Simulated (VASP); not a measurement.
A run of VASP 6.6.1 is set up as follows.

File INCAR:

```
SYSTEM = ZrB2
  ALGO = Normal
  EDIFF = 1E-8
  ENCUT = 420
  GGA_COMPAT = .False.
  ISIF = 2
  ISMEAR = -1
  LASPH = .True.
  LCHARG = .False.
  LEFG = .True.
  LREAL = .False.
  LWAVE = .False.
  NBANDS = 16
  NELM = 120
  PREC = Accurate
  SIGMA = 0.03
```

The input KPOINTS:

```
k-points
0
Gamma
  13 13 10
  0 0 0
```

The input POSCAR:

```
ZrB2
1.0
    3.1016998290      0.0000000000      0.0000000000
   -1.5508499145      2.6861508469      0.0000000000
    0.0000000000      0.0000000000      3.5200000000
Zr B
1 2
Direct
    0.0000000000      0.0000000000      0.0000000000
    0.3333333333      0.6666666667      0.5000000000
    0.6666666667      0.3333333333      0.5000000000
```

Potentials or basis: VASP PAW LDA potentials, release 64 (Zr_sv, B).

Run with:

```console
$ cat potpaw_LDA.64/Zr_sv/POTCAR potpaw_LDA.64/B/POTCAR > POTCAR
$ mpirun -np 1 vasp_std > vasp.out
```

What does it give for the band gap on the k mesh?

Zero (bands 9 and 10 overlap by 1.05 eV).

What does it give for the pressure?

3.8 GPa.

Electric field gradients, principal values (V/Å²):
```tsv
atom	least	middle	greatest (by size)
1 Zr	-23.430	-23.430	46.860
2 B	-1.416	-1.416	2.831
3 B	-1.416	-1.416	2.831
```

Caveat: the cell differs from its parent crystal (equal xx and yy strain of -2 %); the stress differs along the axes, from -1 to 6 GPa; without QUAD_EFG the Cq values of the log hold for a quadrupole moment of 1 mb, not for the nuclei.

The VASP run behind this (3 atoms in its input) took 57 s on one MPI rank of Intel Xeon 8481C. The host was shared with other jobs, which can slow a run.
